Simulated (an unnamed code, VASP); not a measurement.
# CuAu in VASP and in the unnamed code

INCAR

```
ALGO = Fast
EDIFF = 1E-6
ENCUT = 520
GGA = PS
ISIF = 2
ISMEAR = 0
LASPH = T
LCHARG = F
LREAL = F
LWAVE = F
NBANDS = 18
NELM = 60
PREC = Accurate
SIGMA = 0.15
```

Contents of KPOINTS:

```
k-points
0
Gamma
  18 18 14
```

File POSCAR:

```
CuAu
1.0
    2.7160000000      0.0000000000      0.0000000000
    0.0000000000      2.7160000000      0.0000000000
    0.0000000000      0.0000000000      3.6149500000
Cu Au
1 1
Direct
    0.5000000000      0.5000000000      0.5000000000
    0.0000000000      0.0000000000      0.0000000000
```

Input for the unnamed code:

```yaml
crystal:
  lattice:
    - [2.716, 0.0, 0.0]
    - [0.0, 2.716, 0.0]
    - [0.0, 0.0, 3.61495]
  atoms:
    - { symbol: Cu, position: [0.5, 0.5, 0.5] }
    - { symbol: Au, position: [0.0, 0.0, 0.0] }
basis:
  ecutwfc: 420
kpoints:
  mp_grid: { grid: [18, 18, 14] }
hamiltonian:
  xc: pbesol
scf:
  occupations: { method: gaussian, width: 0.15 }
output:
  forces: true
  stress: true
  eigenvalues: true
```

Change from the starting cell: strain -0.030 along x and y, -0.015 along z, atoms carried along.

Alike in both runs: task single point; functional PBEsol; k mesh 18 × 18 × 14; occupations gaussian, width 0.15 eV; no spin polarisation.

|  | VASP | unnamed code |
| --- | --- | --- |
| version | VASP 6.6.1 | unnamed code |
| potentials or method | VASP PAW PBE potentials, release 64 (Cu, Au) | scalar-relativistic, plane waves, PAW |
| plane-wave cutoff (eV) | 520 | 420 |
| valence electrons in the cell | 22 | 38 |

The unnamed code gave:

```
gap on the k mesh at the Fermi level (eV)                     : none
pressure (GPa)                                                : 13.3
traceless stress, the component that is largest in VASP (GPa) : -1.44
```

Problem. Which values does VASP return?

Solution. gap on the k mesh at the Fermi level (eV): none; pressure (GPa): 13.1; traceless stress, the component that is largest in VASP (GPa): -1.34.

VASP's potentials were made for PBE, not for PBEsol. A gap of «none» marks a metal or a gap that the smearing closes. VASP's potentials hold 22 valence electrons a cell and the unnamed code's 38, so a difference there can come from the potentials and not from the codes.

Spin-orbit coupling is off throughout.

Cost of the runs:

- unnamed code: 12 s of wall time on 1 thread of an Arm Neoverse V2, started by `dft run input.yaml --threads 1 --pin off --max-ram 2560MiB --backend cpu --events-out ev --progress --plain --runs-dir out`.

Each time is that of a single run on a host shared with other jobs, which can slow it. A run may also have computed things that aren't shown. The unnamed code was a development build. These times show the scale of the cost.
